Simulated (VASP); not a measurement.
Set up this calculation in VASP 6.6.1, as the native input.

```
Task                   : single point
Functional             : PBEsol
Potentials or basis    : VASP PAW PBE potentials, release 64 (La)
Cutoff                 : 520 eV
k mesh                 : 12 × 12 × 4
Occupations            : gaussian, width 0.15 eV
Spin                   : no spin polarisation
Dipole correction      : no
Further INCAR settings : ALGO = Fast; EDIFF = 1e-06; NBANDS = 30
```

The structure of La lies in POSCAR:

```
La
1.0
    3.5514000000      0.0000000000      0.0000000000
   -1.7757000000      3.0756026190      0.0000000000
    0.0000000000      0.0000000000     10.8677000000
La
4
Direct
    0.0000000000      0.0000000000      0.0000000000
    0.0000000000      0.0000000000      0.5000000000
    0.3333333333      0.6666666667      0.2500000000
    0.6666666667      0.3333333333      0.7500000000
```

These files were run (other wordings do the same):

INCAR

```
ALGO     = Fast           # electronic algorithm
EDIFF    = 1E-6           # SCF threshold, eV
ENCUT    = 520            # plane-wave cutoff, eV
GGA      = PS             # functional
ISIF     = 2              # what is computed and relaxed
ISMEAR   = 0              # smearing method
LASPH    = True           # aspherical terms in the spheres
LCHARG   = False          # write CHGCAR
LREAL    = False          # projectors in reciprocal space
LWAVE    = False          # write WAVECAR
NBANDS   = 30             # bands
NELM     = 80             # most SCF steps
PREC     = Accurate       # precision mode
SIGMA    = 0.15           # smearing width, eV
```

KPOINTS

```
k-points
0
Gamma
  12 12 4
```

Potentials or basis: VASP PAW PBE potentials, release 64 (La).

The run is started by

```sh
$ cat potpaw_PBE.64/La/POTCAR > POTCAR
$ mpirun -np 1 vasp_std > vasp.out
```

It gave:

The pressure is 4.7 GPa. The band gap on the k mesh is zero (bands 22 and 23 overlap by 1.18 eV).

Caveat: the cell stands under pressure; the PAW data sets were made with another functional, which shifts forces and pressure a little; spin-orbit coupling is left out, which moves the levels of the heavy elements.

Run time: 13 min on 1 thread of Intel(R) Xeon(R) 6975P-C (Granite Rapids) (shared host), peak memory 0.36 GiB.
